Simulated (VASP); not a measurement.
A run of VASP 6.6.1 is set up as follows.

The input POSCAR:

```
Ta
1.0
   -1.6473422867      1.6473422867      1.6473422867
    1.6473422867     -1.6473422867      1.6473422867
    1.6473422867      1.6473422867     -1.6473422867
Ta
1
Direct
    0.0000000000      0.0000000000      0.0000000000
```

Contents of INCAR.step1:

```
PREC     = Accurate       # precision mode
ENCUT    = 550            # plane-wave cutoff, eV
ISMEAR   = 0              # smearing method
SIGMA    = 0.1            # smearing width, eV
LREAL    = F              # projectors in reciprocal space
LASPH    = T              # aspherical terms in the spheres
NELM     = 120            # most SCF steps
NBANDS   = 12             # bands
GGA      = PE             # functional
ALGO     = Normal         # electronic algorithm
EDIFF    = 1E-5           # SCF threshold, eV
LWAVE    = T              # write WAVECAR
LCHARG   = F              # write CHGCAR
GGA_COMPAT= F
```

Contents of INCAR.step2:

```
PREC     = Accurate       # precision mode
ENCUT    = 550            # plane-wave cutoff, eV
EDIFF    = 1E-6           # SCF threshold, eV
ISMEAR   = 0              # smearing method
SIGMA    = 0.1            # smearing width, eV
LREAL    = F              # projectors in reciprocal space
LASPH    = T              # aspherical terms in the spheres
NELM     = 120            # most SCF steps
ALGO     = Normal         # electronic algorithm
ISIF     = 2              # what is computed and relaxed
LWAVE    = F              # write WAVECAR
LCHARG   = F              # write CHGCAR
METAGGA  = R2SCAN         # meta-GGA
LMIXTAU  = T            
LUSE_VDW = T            
IVDW_NL  = 2            
BPARAM   = 11.95        
CPARAM   = 0.0093       
NBANDS   = 12             # bands
ISTART   = 1            
GGA_COMPAT= F
```

File KPOINTS:

```
Automatic mesh
0
Gamma
  18 18 18
```

Potentials or basis: VASP PAW PBE potentials, release 64 (Ta_pv).

Command:

```bash
$ cat potpaw_PBE.64/Ta_pv/POTCAR > POTCAR
$ cp INCAR.step1 INCAR
$ mpirun -np 1 vasp_std > vasp.out
$ cp INCAR.step2 INCAR
$ mpirun -np 1 vasp_std > vasp.out
```

Question: Predict the band gap on the k mesh.

Answer: Zero (an odd number of electrons rules out a gap without spin polarisation).

Question: What does it give for the pressure?

Answer: 1.3 GPa.

Caveat: the PAW data sets were made with another functional, which shifts forces and pressure a little; spin-orbit coupling is left out, which moves the levels of the heavy elements.

Cost: the VASP run behind this needed 3.5 min of wall time on one MPI rank of Intel Xeon 8259CL. The host was shared, so the time is rough.
